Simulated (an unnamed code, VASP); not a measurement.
**B: VASP beside the unnamed code**

```
CELL_PARAMETERS angstrom
1.67331 0.00000 0.00000
-0.83666 1.44913 0.00000
0.00000 0.00000 6.84043
ATOMIC_POSITIONS crystal
B 0.33333 0.66667 0.25000
B 0.66667 0.33333 0.75000
```

Alike in both runs: task single point; functional LDA; k mesh 24 × 24 × 5; occupations fermi-dirac, width 0.1 eV; no spin polarisation.

```csv
,VASP,unnamed code
version,VASP 6.6.1,unnamed code
potentials or method,"VASP PAW LDA potentials, release 64 (B), cutoff 520 eV","plane waves (420 eV) with PAW, scalar-relativistic"
valence electrons in the cell,6,6
```

The unnamed code gave:

- pressure (GPa): 8.3
- traceless stress, the component that is largest in VASP (GPa): -8.43

Estimate VASP's values.

pressure (GPa): 8.4; traceless stress, the component that is largest in VASP (GPa): -8.67.

LDA's correlation is that of Perdew and Zunger in VASP and of Perdew and Wang (1992) in the unnamed code.

How long it took:

|  | VASP | unnamed code |
| --- | --- | --- |
| wall time | not given | 1.2 s |
| run on | 1 core | 2 threads |
| processor | Intel Xeon 6975P-C (Granite Rapids) | Arm Neoverse V1 |
| launch command | `mpirun -np 1 vasp_std > vasp.out` | not recorded |

Each time is that of a single run on a shared host, so it is rough. A run may also have computed things that aren't shown. The unnamed code was a development build. These times show the scale of the cost.
